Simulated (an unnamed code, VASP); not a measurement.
# One calculation of AlN, two programs

The input INCAR:

```
PREC     = Accurate       # precision mode
ENCUT    = 600            # plane-wave cutoff, eV
EDIFF    = 1E-6           # SCF threshold, eV
ISMEAR   = 0              # smearing method
SIGMA    = 0.02           # smearing width, eV
LREAL    = False          # projectors in reciprocal space
LASPH    = True           # aspherical terms in the spheres
NELM     = 120            # most SCF steps
ALGO     = Normal         # electronic algorithm
ISIF     = 2              # what is computed and relaxed
LWAVE    = False          # write WAVECAR
LCHARG   = True           # write CHGCAR
GGA      = PE             # functional
LELF     = True           # ELF
LVHAR    = True         
NBANDS   = 16             # bands
GGA_COMPAT= False
```

KPOINTS

```
regular mesh
0
Gamma
  9 9 6
```

File POSCAR:

```
AlN
1.0
    3.1032086864      0.0000000000      0.0000000000
   -1.5516043432      2.6874575557      0.0000000000
    0.0000000000      0.0000000000      4.9717104416
Al N
2 2
Direct
    0.3333333333      0.6666666667     -0.0023460806
    0.6666666667      0.3333333333      0.4976539194
    0.3333333333      0.6666666667      0.3793460806
    0.6666666667      0.3333333333      0.8793460806
```

Input for the unnamed code:

```yaml
crystal:
  lattice:
    - [3.1032086864, 0.0, 0.0]
    - [-1.5516043432, 2.6874575557, 0.0]
    - [0.0, 0.0, 4.9717104416]
  atoms:
    - { symbol: Al, position: [0.3333333333, 0.6666666667, -0.0023460806] }
    - { symbol: Al, position: [0.6666666667, 0.3333333333, 0.4976539194] }
    - { symbol: "N", position: [0.3333333333, 0.6666666667, 0.3793460806] }
    - { symbol: "N", position: [0.6666666667, 0.3333333333, 0.8793460806] }
basis:
  ecutwfc: 420
kpoints:
  mp_grid: { grid: [9, 9, 6] }
  band_path:
    path:
      - [[0.0, 0.0, 0.0], [0.5, 0.0, 0.0], [0.33333333, 0.33333333, 0.0], [0.0, 0.0, 0.0], [0.0, 0.0, 0.5], [0.5, 0.0, 0.5], [0.33333333, 0.33333333, 0.5], [0.0, 0.0, 0.5]]
      - [[0.5, 0.0, 0.5], [0.5, 0.0, 0.0]]
      - [[0.33333333, 0.33333333, 0.5], [0.33333333, 0.33333333, 0.0]]
    npoints: 10
hamiltonian:
  xc: pbe
  pseudopotentials: { kind: paw, paw: { folder: soft_1 } }
scf:
  occupations: { method: gaussian, width: 0.02 }
  n_extra_bands: 8
output:
  forces: true
  stress: true
  eigenvalues: true
```

Alike in both runs: task single point; functional PBE; k mesh 9 × 9 × 6; occupations gaussian, width 0.02 eV; no spin polarisation.

|  | VASP | unnamed code |
| --- | --- | --- |
| version | VASP 6.6.1 | unnamed code |
| potentials or method | VASP PAW PBE potentials, release 64 (Al, N) | scalar-relativistic, plane waves, PAW |
| plane-wave cutoff (eV) | 600 | 420 |
| valence electrons in the cell | 16 | 16 |

The unnamed code gave:

```
gap on the k mesh at the Fermi level (eV)                     : 4.26
least direct gap on the mesh (eV)                             : 4.26
pressure (GPa)                                                : 5.3
traceless stress, the component that is largest in VASP (GPa) : -0.14
rms of the force components (eV/Å)                            : 0.004
```

**Question.** Which values does VASP return?

**Answer.** gap on the k mesh at the Fermi level (eV): 4.27; least direct gap on the mesh (eV): 4.27; pressure (GPa): 5.0; traceless stress, the component that is largest in VASP (GPa): -0.11; rms of the force components (eV/Å): 0.004.

Atom by atom the forces differ by 0.000 eV/Å (rms over components). The functional is the same, so the differences come from potentials, cutoffs and numerics.

Cost of the runs:

|  | unnamed code | VASP |
| --- | --- | --- |
| wall time | 8.2 s | not given |
| run on | 3 threads | 1 core |
| processor | Intel Xeon at 2.3 GHz | Intel Xeon 8259CL |
| launch command | `dft run input.yaml --threads 3 --pin off --max-ram 7168MiB --backend cpu --events-out ev --progress --plain --runs-dir out` | `mpirun -np 1 vasp_std > vasp.out` |

Each time is that of a single run on a shared host, so it is rough. A time includes anything else that the run computed. The unnamed code was a development build.
